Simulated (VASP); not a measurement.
**SnBr3: single point with PBE**

Crystal: SnBr3.

```xyz
8
Lattice="6.2395 0.0000 0.0000 -3.1197 5.4035 0.0000 0.0000 0.0000 7.3528" Properties=species:S:1:pos:R:3 pbc="T T T"
Sn    0.0000    0.0000    5.5414
Sn    0.0000    0.0000    1.8114
Br    3.1197    0.0000    1.8414
Br   -1.5599    2.7018    1.8414
Br    1.5599    2.7018    1.8414
Br   -1.5599    2.7018    5.5114
Br    3.1197    0.0000    5.5114
Br    1.5599    2.7018    5.5114
```

The cell was generated, and may not be a known phase.

```json
{
 "Program": "VASP 6.6.1",
 "Task": "single point",
 "Functional": "PBE",
 "Potentials or basis": "VASP PAW PBE potentials, release 64 (Sn_d, Br)",
 "Cutoff": "500 eV",
 "k mesh": "3 × 3 × 2",
 "Occupations": "gaussian, width 0.2 eV",
 "Spin": "no spin polarisation",
 "Dipole correction": "no",
 "Further INCAR settings": "ALGO = Normal; EDIFF = 1e-06; NBANDS = 45"
}
```

```json
{"Pressure": "0.2 GPa", "Largest force": "0.033 eV/Å", "Band gap on the k mesh": "zero (bands 35 and 36 overlap by 0.88 eV)"}
```

Forces in eV/Å, atoms in the order of the input:
```
Sn   0.000  0.000 -0.033
Sn   0.000  0.000  0.033
Br   0.000  0.000 -0.008
Br   0.000  0.000 -0.008
Br   0.000  0.000 -0.008
Br   0.000  0.000  0.008
Br   0.000  0.000  0.008
Br   0.000  0.000  0.008
```

Stress tensor (GPa, compression positive):
```
-0.06  0.00  0.00
 0.00 -0.06  0.00
 0.00  0.00  0.72
```

Levels at points of the mesh, in eV from the Fermi level:
| k point | band 30 | band 31 | band 32 | band 33 | band 34 | band 35 | band 36 | band 37 | band 38 | band 39 |
| --- | --- | --- | --- | --- | --- | --- | --- | --- | --- | --- |
| (0.00, 0.00, 0.00) | -0.68 | -0.58 | -0.58 | -0.39 | 0.15 | 0.15 | 0.34 | 0.34 | 4.26 | 4.26 |
| (0.00, 0.00, 0.50) | -1.52 | -0.77 | -0.77 | 0.24 | 0.24 | 0.24 | 0.24 | 1.44 | 1.65 | 4.43 |

Run time: 99 s on 1 thread of Intel(R) Xeon(R) Processor (Emerald Rapids), with other jobs on the host, peak memory 0.35 GiB.

Caveat: the k points lie up to 0.43 Å⁻¹ apart, too coarse for converged energies and pressures of a metal; spin-orbit coupling is left out, which moves the levels of the heavy elements.
